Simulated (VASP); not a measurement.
Wanted: the native input for a VASP 6.6.1 run.

```
Task                   : single point
Functional             : PBE
Dispersion             : D3(BJ)
Potentials or basis    : VASP PAW PBE potentials, release 64 (B, P)
Cutoff                 : 420 eV
k mesh                 : 9 × 9 × 1
Occupations            : gaussian, width 0.05 eV
Spin                   : no spin polarisation
Dipole correction      : yes
Further INCAR settings : ALGO = Normal; EDIFF = 1e-06; NBANDS = 16; NELMDL = -8
```

The structure of BP lies in POSCAR:

```
BP
1.0
    3.2059829824      0.0000000000      0.0000000000
   -1.6029914912      2.7764627069      0.0000000000
    0.0000000000      0.0000000000     17.5000000000
B P
2 2
Direct
    0.3333333333      0.6666666667      0.2571428571
    0.3333333333      0.6666666667      0.4274285714
    0.6666666667      0.3333333333      0.2571428571
    0.0000000000      1.0000000000      0.4274285714
```

The input as run:

INCAR

```
SYSTEM = BP
PREC = Accurate
ENCUT = 420
EDIFF = 1E-6
ISMEAR = 0
SIGMA = 0.05
LREAL = .FALSE.
LASPH = .TRUE.
NELM = 120
ALGO = Normal
ISIF = 2
LWAVE = .FALSE.
LCHARG = .FALSE.
LDIPOL = .TRUE.
IDIPOL = 3
DIPOL = 0.5 0.5 0.342
GGA = PE
IVDW = 12
NBANDS = 16
GGA_COMPAT = .FALSE.
NELMDL = -8
```

KPOINTS

```
regular mesh
0
G
  9 9 1
  0 0 0
```

Potentials or basis: VASP PAW PBE potentials, release 64 (B, P).

Command:

```console
$ cat potpaw_PBE.64/B/POTCAR potpaw_PBE.64/P/POTCAR > POTCAR
$ mpirun -np 1 vasp_std > vasp.out
```

It gave:

```yaml
Largest_force: 0.438 eV/Å
Band_gap_on_the_k_mesh: zero (filled and empty bands touch)
Dispersion_energy_per_atom: -0.202 eV
```

It took 34 s on 1 thread of Intel Xeon 8481C, on a shared host, peak memory 0.25 GiB.
